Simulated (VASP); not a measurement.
A run of VASP 6.6.1:

Contents of INCAR:

```
ALGO = Normal
EDIFF = 1E-7
EDIFFG = -0.01
ENCUT = 500
GGA = PE
GGA_COMPAT = False
IBRION = 2
ISIF = 3
ISMEAR = -1
LASPH = True
LCHARG = False
LREAL = False
LWAVE = False
NELM = 120
NELMIN = 4
NSW = 80
PREC = Accurate
SIGMA = 0.02
```

File KPOINTS:

```
k-points
0
Gamma
  6 6 6
```

The input POSCAR:

```
InAgTe2
1.0
   -3.2336000000      3.2336000000      6.3165500000
    3.2336000000     -3.2336000000      6.3165500000
    3.2336000000      3.2336000000     -6.3165500000
In Ag Te
2 2 4
Direct
    0.5000000000      0.5000000000      0.0000000000
    0.2500000000      0.7500000000      0.5000000000
    0.0000000000      0.0000000000      0.0000000000
    0.7500000000      0.2500000000      0.5000000000
    0.3750000000      0.3868000000      0.5118000000
    0.6132000000      0.1250000000      0.9882000000
    0.8750000000      0.8632000000      0.4882000000
    0.1368000000      0.6250000000      0.0118000000
```

Potentials or basis: VASP PAW PBE potentials, release 64 (In_d, Ag, Te).

Run with:

```sh
$ cat potpaw_PBE.64/In_d/POTCAR potpaw_PBE.64/Ag/POTCAR potpaw_PBE.64/Te/POTCAR > POTCAR
$ mpirun -np 1 vasp_std > vasp.out
```

Hardware: 1 thread of Oxide Virtual Turin-like Processor, with other jobs on the host.

Task: Estimate the wall time of this run.

Result: It took 96 min on 1 thread of Oxide Virtual Turin-like Processor, on a shared host, peak memory 0.7 GiB. Counts: scf iterations 116, k points 30, ion steps 10.
